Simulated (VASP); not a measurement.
Input of a VASP 6.6.1 run:

The input POSCAR:

```
WSe2
1.0
    3.3151956649      0.0000989012      0.0093097682
   -1.6575121815      2.8707855919     -0.0109201772
    0.0837044157     -0.0650459501     29.8852404943
W Se
3 6
Direct
    0.6680953683      0.3342916488     -0.0000398385
    0.3373511871      0.6599214895      0.7706969260
    0.3278659803      0.6724175596      0.2293435988
    0.3331856985      0.6701722698      0.0555676220
    0.6691451430      0.3291096158      0.8263077324
    0.6596625751      0.3417049857      0.2849134581
    0.3361936226      0.6650085702      0.9443524074
    0.6723028504      0.3241160553      0.7151258671
    0.6628642413      0.3365911385      0.1737322267
```

The input INCAR.step1:

```
PREC = Accurate
ENCUT = 520
ISMEAR = 0
SIGMA = 0.05
LREAL = False
LASPH = True
NELM = 60
NBANDS = 49
GGA = PE
ALGO = Normal
EDIFF = 1E-4
LWAVE = True
LCHARG = False
```

INCAR.step2

```
PREC = Accurate
ENCUT = 520
EDIFF = 1E-6
ISMEAR = 0
SIGMA = 0.05
LREAL = False
LASPH = True
NELM = 60
ALGO = Normal
ISIF = 2
LWAVE = False
LCHARG = False
METAGGA = R2SCAN
LMIXTAU = True
NBANDS = 49
ISTART = 1
```

File KPOINTS:

```
regular mesh
0
Gamma
  6 6 1
```

Potentials or basis: VASP PAW PBE potentials, release 64 (W_sv, Se).

Run with:

```console
$ cat potpaw_PBE.64/W_sv/POTCAR potpaw_PBE.64/Se/POTCAR > POTCAR
$ cp INCAR.step1 INCAR
$ mpirun -np 1 vasp_std > vasp.out
$ cp INCAR.step2 INCAR
$ mpirun -np 1 vasp_std > vasp.out
```

What does it give for the band gap on the k mesh?

1.50 eV (least direct gap 1.60 eV).

Predict the largest force.

0.047 eV/Å.

Forces in eV/Å, atoms in the order of the input:
```
W   -0.003 -0.002  0.000
W    0.002  0.001 -0.001
W    0.001  0.003  0.000
Se   0.001 -0.001  0.045
Se   0.000  0.000  0.045
Se   0.001 -0.002  0.047
Se   0.001  0.003 -0.044
Se  -0.001 -0.001 -0.047
Se  -0.003  0.000 -0.045
```

Caveat: there is no dipole correction, which matters where the two faces differ; the PAW data sets were made with another functional, which shifts forces and pressure a little; spin-orbit coupling is left out, which moves the levels of the heavy elements.

Run time: the r2SCAN single point behind this (9 atoms in its input) took 34 min (wall time) on one MPI rank of virtual AMD Turin. The host was shared with other jobs.
